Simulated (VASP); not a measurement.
# CmBi (Fm-3m) in VASP: settings compared, part 2 of 2

VASP 6.6.1.

### Step 3. Electric field gradients, PBE, collinear spin (31.04 Å³/atom)

This run uses another cell than the first one, of 31.04 Å³/atom.

File INCAR:

```
PREC     = Accurate       # precision mode
ENCUT    = 520            # plane-wave cutoff, eV
EDIFF    = 1E-8           # SCF threshold, eV
ISMEAR   = -1             # smearing method
SIGMA    = 0.03           # smearing width, eV
LREAL    = F              # projectors in reciprocal space
LASPH    = T              # aspherical terms in the spheres
NELM     = 150            # most SCF steps
ALGO     = Normal         # electronic algorithm
ISIF     = 2              # what is computed and relaxed
LWAVE    = F              # write WAVECAR
LCHARG   = F              # write CHGCAR
ISPIN    = 2              # spin polarisation
MAGMOM   = 7 0            # initial moments
LORBIT   = 11             # projections on sites
LMAXMIX  = 6              # l up to which the mixer works
GGA      = PE             # functional
LEFG     = T            
NBANDS   = 28             # bands
```

File KPOINTS:

```
Automatic mesh
0
Gamma
  9 9 9
```

File POSCAR:

```
CmBi
1.0
    0.0000000000      3.1427644608      3.1427644608
    3.1427644608      0.0000000000      3.1427644608
    3.1427644608      3.1427644608      0.0000000000
Cm Bi
1 1
Direct
    0.5000000000      0.5000000000      0.5000000000
    0.0000000000      0.0000000000      0.0000000000
```

Potentials or basis: VASP PAW PBE potentials, release 64 (Cm, Bi_d).

The run is started by

```console
$ cat potpaw_PBE.64/Cm/POTCAR potpaw_PBE.64/Bi_d/POTCAR > POTCAR
$ mpirun -np 1 vasp_std > vasp.out
```

OUTCAR:

```text
PREC = Accurate
   ENCUT = 520
   EDIFF = 1E-8
   ISMEAR = -1
   LREAL = F
   LASPH = T
   NELM = 150
   ISIF = 2
   ISPIN = 2
   LORBIT = 11
   GGA = PE

 ion  position               nearest neighbor table
   1  0.500  0.500  0.500-   2 3.14   2 3.14   2 3.14   2 3.14   2 3.14   2 3.14
   2  0.000  0.000  0.000-   1 3.14   1 3.14   1 3.14   1 3.14   1 3.14   1 3.14

  LATTYP: Found a face centered cubic cell.
 ALAT       =     6.2855289216

  Lattice vectors:

[... 1734 lines left out ...]

 Electric field gradients after diagonalization (V/A^2)
 (convention: |V_zz| > |V_xx| > |V_yy|)
----------------------------------------------------------------------
 ion       V_xx      V_yy      V_zz     asymmetry (V_yy - V_xx)/ V_zz
----------------------------------------------------------------------
   1      -0.000    -0.000     0.000       0.000
   2       0.002     0.002    -0.003       0.000
----------------------------------------------------------------------

           NMR quadrupolar parameters

 Cq : quadrupolar parameter    Cq=e*Q*V_zz/h
 eta: asymmetry parameters     (V_yy - V_xx)/ V_zz
 Q  : nuclear electric quadrupole moment in mb (millibarn)
----------------------------------------------------------------------
 ion       Cq(MHz)       eta       Q (mb)
----------------------------------------------------------------------
   1       0.000       0.000       1.000
   2      -0.000       0.000       1.000
----------------------------------------------------------------------

 total charge

# of ion       s       p       d       f       tot
--------------------------------------------------
    1        2.160   6.252   0.729   7.017  16.158
    2        1.434   1.777   9.889   0.000  13.100
--------------------------------------------------
tot          3.593   8.029  10.619   7.017  29.258

 magnetization (x)

# of ion       s       p       d       f       tot
--------------------------------------------------
    1        0.023  -0.109   0.164   6.664   6.743
    2       -0.008  -0.092   0.012   0.000  -0.088
--------------------------------------------------
tot          0.015  -0.201   0.177   6.664   6.654
```

OSZICAR:

```text
N       E                     dE             d eps       ncg     rms          rms(c)
DAV:   1     0.310714843695E+03    0.31071E+03   -0.15783E+04  4020   0.157E+03
DAV:   2     0.217573004009E+02   -0.28896E+03   -0.26720E+03  3972   0.367E+02
DAV:   3    -0.268452800083E+02   -0.48603E+02   -0.47863E+02  4772   0.143E+02
DAV:   4    -0.308461963700E+02   -0.40009E+01   -0.39521E+01  6444   0.348E+01
[... 33 lines left out ...]
DAV:  38    -0.229717536852E+02    0.14355E-07   -0.64699E-08  5956   0.341E-03    0.100E-02
DAV:  39    -0.229717535463E+02    0.13897E-06   -0.40636E-07  5148   0.834E-03    0.451E-03
DAV:  40    -0.229717535912E+02   -0.44921E-07   -0.32033E-07  6508   0.620E-03    0.163E-03
DAV:  41    -0.229717535787E+02    0.12474E-07   -0.51648E-08  4924   0.263E-03    0.132E-03
DAV:  42    -0.229717535795E+02   -0.79763E-09   -0.93026E-09  2248   0.111E-03
   1 F= -.22971754E+02 E0= -.22971396E+02  d E =-.714556E-03  mag=     6.9813
```

It took 2.8 min on 1 thread of Intel Xeon 6975P-C (Granite Rapids), shared host; peak memory 0.33 GiB.

Results:

```
Free energy                                           : -22.9718 eV
Pressure                                              : 4.4 GPa
Band gap on the k mesh                                : zero (filled and empty bands overlap)
Net moment                                            : 6.98 μB per cell
Site moments                                          : Cm +6.74; Bi -0.09 μB
Largest electric field gradient by atom               : under 0.05 V/Å² on every atom
Valence electrons inside the program's atomic spheres : Cm 16.16; Bi 13.10
```

Caveat: the magnetic or orbital state may not be the lowest; the cell stands under pressure; spin-orbit coupling is left out, which moves the levels of the heavy elements.

### Step 4. Electric field gradients, r2SCAN, collinear spin

File POSCAR:

```
CmBi
1.0
    0.0000000000      3.1640000000      3.1640000000
    3.1640000000      0.0000000000      3.1640000000
    3.1640000000      3.1640000000      0.0000000000
Cm Bi
1 1
Direct
    0.5000000000      0.5000000000      0.5000000000
    0.0000000000      0.0000000000      0.0000000000
```

File INCAR.step1:

```
SYSTEM = CmBi
  PREC = Accurate
  ENCUT = 800
  ISMEAR = -1
  SIGMA = 0.03
  LREAL = .False.
  LASPH = .True.
  NELM = 200
  ISPIN = 2
  MAGMOM = 7 0
  LMAXMIX = 6
  NBANDS = 28
  GGA = PE
  ALGO = Normal
  EDIFF = 1E-5
  LWAVE = .True.
  LCHARG = .False.
  GGA_COMPAT = .False.
```

File INCAR.step2:

```
SYSTEM = CmBi
  PREC = Accurate
  ENCUT = 800
  EDIFF = 1E-8
  ISMEAR = -1
  SIGMA = 0.03
  LREAL = .False.
  LASPH = .True.
  NELM = 200
  ALGO = Normal
  ISIF = 2
  LWAVE = .False.
  LCHARG = .False.
  ISPIN = 2
  MAGMOM = 7 0
  LORBIT = 11
  LMAXMIX = 6
  METAGGA = R2SCAN
  LMIXTAU = .True.
  LEFG = .True.
  NBANDS = 28
  ISTART = 1
  GGA_COMPAT = .False.
```

File KPOINTS:

```
regular mesh
0
Gamma
  9 9 9
  0 0 0
```

Potentials or basis: VASP PAW PBE potentials, release 64 (Cm, Bi_d).

The run is started by

```console
$ cat potpaw_PBE.64/Cm/POTCAR potpaw_PBE.64/Bi_d/POTCAR > POTCAR
$ cp INCAR.step1 INCAR
$ mpirun -np 1 vasp_std > vasp.out
$ cp INCAR.step2 INCAR
$ mpirun -np 1 vasp_std > vasp.out
```

OUTCAR:

```text
SYSTEM = CmBi
   PREC = Accurate
   ENCUT = 800
   EDIFF = 1E-8
   ISMEAR = -1
   LREAL = .False.
   LASPH = .True.
   NELM = 200
   ISIF = 2
   ISPIN = 2
   LORBIT = 11
   METAGGA = R2SCAN
   ISTART = 1

 ion  position               nearest neighbor table
   1  0.500  0.500  0.500-   2 3.16   2 3.16   2 3.16   2 3.16   2 3.16   2 3.16
   2  0.000  0.000  0.000-   1 3.16   1 3.16   1 3.16   1 3.16   1 3.16   1 3.16

  LATTYP: Found a face centered cubic cell.
 ALAT       =     6.3280000000

  Lattice vectors:

 A1 = (   0.0000000000,   3.1640000000,   3.1640000000)
 A2 = (   3.1640000000,   0.0000000000,   3.1640000000)
 A3 = (   3.1640000000,   3.1640000000,   0.0000000000)

Analysis of symmetry for initial positions (statically):
=====================================================================
 Subroutine PRICEL returns:
 Original cell was already a primitive cell.

 Routine SETGRP: Setting up the symmetry group for a
 face centered cubic supercell.

 Subroutine GETGRP returns: Found 48 space group operations
 (whereof 48 operations were pure point group operations)
 out of a pool of 48 trial point group operations.

The static configuration has the point symmetry O_h .

Analysis of symmetry for dynamics (positions and initial velocities):
=====================================================================
[... 1671 lines left out ...]
     28      20.3993      0.00000

 [... further k-points ...]
[... 5 lines left out ...]
  --------------------------------------------------------------------------------------
  -------------------------------------------------------------------------------------
  Total        1.1886909      1.1886909      1.1886909      0.0000000      0.0000000      0.0000000
  in kB       30.0635394     30.0635394     30.0635394      0.0000000      0.0000000      0.0000000
  external PRESSURE =      30.0635394 kB  Pullay stress =       0.0000000 kB

 VOLUME and BASIS-vectors are now :
 -----------------------------------------------------------------------------
  energy-cutoff  :      800.00
  volume of cell :       63.35
      direct lattice vectors                 reciprocal lattice vectors
     0.000000000  3.164000000  3.164000000    -0.158027813  0.158027813  0.158027813
     3.164000000  0.000000000  3.164000000     0.158027813 -0.158027813  0.158027813
     3.164000000  3.164000000  0.000000000     0.158027813  0.158027813 -0.158027813

 POSITION                                       TOTAL-FORCE (eV/Angst)
 -----------------------------------------------------------------------------------
      3.16400      3.16400      3.16400        -0.000000      0.000000      0.000000
      0.00000      0.00000      0.00000         0.000000     -0.000000     -0.000000
 -----------------------------------------------------------------------------------
    total drift:                               -0.000000     -0.000000     -0.000000

  FREE ENERGIE OF THE ION-ELECTRON SYSTEM (eV)
  ---------------------------------------------------
  free  energy   TOTEN  =      -155.1409638320 eV

  energy  without entropy=     -155.1398421025  energy(sigma->0) =     -155.14040297

 Electric field gradients (V/A^2)
---------------------------------------------------------------------
 ion       V_xx      V_yy      V_zz      V_xy      V_xz      V_yz
---------------------------------------------------------------------
   1      -0.000     0.000    -0.000     0.000     0.000     0.000
   2      -0.000     0.000    -0.000     0.001     0.001     0.001
---------------------------------------------------------------------

 Electric field gradients after diagonalization (V/A^2)
 (convention: |V_zz| > |V_xx| > |V_yy|)
----------------------------------------------------------------------
 ion       V_xx      V_yy      V_zz     asymmetry (V_yy - V_xx)/ V_zz
----------------------------------------------------------------------
   1      -0.000    -0.000     0.000       0.000
   2      -0.001    -0.001     0.002       0.000
----------------------------------------------------------------------

           NMR quadrupolar parameters

 Cq : quadrupolar parameter    Cq=e*Q*V_zz/h
 eta: asymmetry parameters     (V_yy - V_xx)/ V_zz
 Q  : nuclear electric quadrupole moment in mb (millibarn)
----------------------------------------------------------------------
 ion       Cq(MHz)       eta       Q (mb)
----------------------------------------------------------------------
   1       0.000       0.000       1.000
   2       0.000       0.000       1.000
----------------------------------------------------------------------

 total charge

# of ion       s       p       d       f       tot
--------------------------------------------------
    1        2.151   6.315   0.696   6.975  16.136
    2        1.390   1.839   9.870   0.000  13.098
--------------------------------------------------
tot          3.540   8.153  10.565   6.975  29.234

 magnetization (x)

# of ion       s       p       d       f       tot
--------------------------------------------------
    1        0.028  -0.359   0.173   6.756   6.597
    2       -0.008  -0.124   0.012   0.000  -0.120
--------------------------------------------------
tot          0.020  -0.482   0.185   6.756   6.478
```

OUTCAR.step1:

```text
SYSTEM = CmBi
   PREC = Accurate
   ENCUT = 800
   ISMEAR = -1
   LREAL = .False.
   LASPH = .True.
[... 1730 lines left out ...]
      3.16400      3.16400      3.16400        -0.000000     -0.000000     -0.000000
      0.00000      0.00000      0.00000         0.000000      0.000000      0.000000
 -----------------------------------------------------------------------------------
    total drift:                               -0.000000     -0.000000     -0.000000

  FREE ENERGIE OF THE ION-ELECTRON SYSTEM (eV)
  ---------------------------------------------------
  free  energy   TOTEN  =       -23.0028029803 eV

  energy  without entropy=      -23.0020961435  energy(sigma->0) =      -23.00244956
```

OSZICAR.step1:

```text
N       E                     dE             d eps       ncg     rms          rms(c)
DAV:   1     0.353736152362E+03    0.35374E+03   -0.20158E+04  3960   0.209E+03
[... 26 lines left out ...]
DAV:  28    -0.230051149031E+02    0.26551E-02   -0.17862E-03  5996   0.410E-01    0.295E-01
DAV:  29    -0.230041828043E+02    0.93210E-03   -0.63839E-04  6328   0.272E-01    0.204E-01
DAV:  30    -0.230034939215E+02    0.68888E-03   -0.40433E-04  5896   0.223E-01    0.181E-01
DAV:  31    -0.230029568785E+02    0.53704E-03   -0.65276E-04  5780   0.324E-01    0.996E-02
DAV:  32    -0.230028046818E+02    0.15220E-03   -0.51056E-04  6552   0.241E-01    0.541E-02
DAV:  33    -0.230027997913E+02    0.48905E-05   -0.10629E-04  5968   0.977E-02    0.218E-02
DAV:  34    -0.230028029803E+02   -0.31890E-05   -0.11337E-05  2944   0.205E-02
   1 F= -.23002803E+02 E0= -.23002450E+02  d E =-.706837E-03  mag=     6.9830
```

Wall time 59 min (1 thread of Intel Xeon 8259CL, shared host); peak memory 0.52 GiB.

Results:

| Property | Result |
| --- | --- |
| Free energy | -155.1410 eV |
| Pressure | 3.0 GPa |
| Band gap on the k mesh | zero (filled and empty bands overlap) |
| Net moment | 7.00 μB per cell |
| Site moments | Cm +6.60; Bi -0.12 μB |
| Largest electric field gradient by atom | under 0.05 V/Å² on every atom |
| Valence electrons inside the program's atomic spheres | Cm 16.14; Bi 13.10 |

Levels at points of the mesh, in eV from the Fermi level:
Spin up:
```
           k point  band 17  band 18  band 19  band 20  band 21  band 22  band 23  band 24
(0.00, 0.00, 0.00)    -3.64     0.83     0.83     0.83     1.20     1.20     1.20     1.67
```
Spin down:
```csv
k point,band 10,band 11,band 12,band 13,band 14,band 15,band 16,band 17
"(0.00, 0.00, 0.00)",-12.01,-0.38,-0.38,-0.38,1.38,1.86,1.86,1.86
```

Caveat: the magnetic or orbital state may not be the lowest; the cell stands under pressure; the PAW data sets were made with another functional, which shifts forces and pressure a little; spin-orbit coupling is left out, which moves the levels of the heavy elements.

### Step 5. Summary

| task | level | cell | cutoff (eV) | k mesh for the DOS | occupations for the DOS | gap on the mesh (eV) | pressure (GPa) | moment (μB) |
| --- | --- | --- | --- | --- | --- | --- | --- | --- |
| single point | PBE | a = 4.475 Å, angles 60.0°, 2 atoms | 520 | 14 × 14 × 14 | tetrahedron | - | - | 6.98 |
| electric field gradients | PBE | a = 4.445 Å, angles 60.0°, 2 atoms | 520 | - | - | none | 4.4 | 6.98 |
| electric field gradients | r2SCAN | a = 4.475 Å, angles 60.0°, 2 atoms | 800 | - | - | none | 3.0 | 7.00 |

Alike in all rows: potentials or basis VASP PAW PBE potentials, release 64 (Cm, Bi_d); spin collinear; k mesh 9 × 9 × 9; smearing fermi-dirac 0.03 eV.

Caveats: the magnetic or orbital state may not be the lowest; spin-orbit coupling is left out, which moves the levels of the heavy elements; the cell stands under pressure (at least some runs); the PAW data sets were made with another functional, which shifts forces and pressure a little (at least some runs).

Total energies depend on the potentials used, so only differences within one code and one set of settings carry meaning.
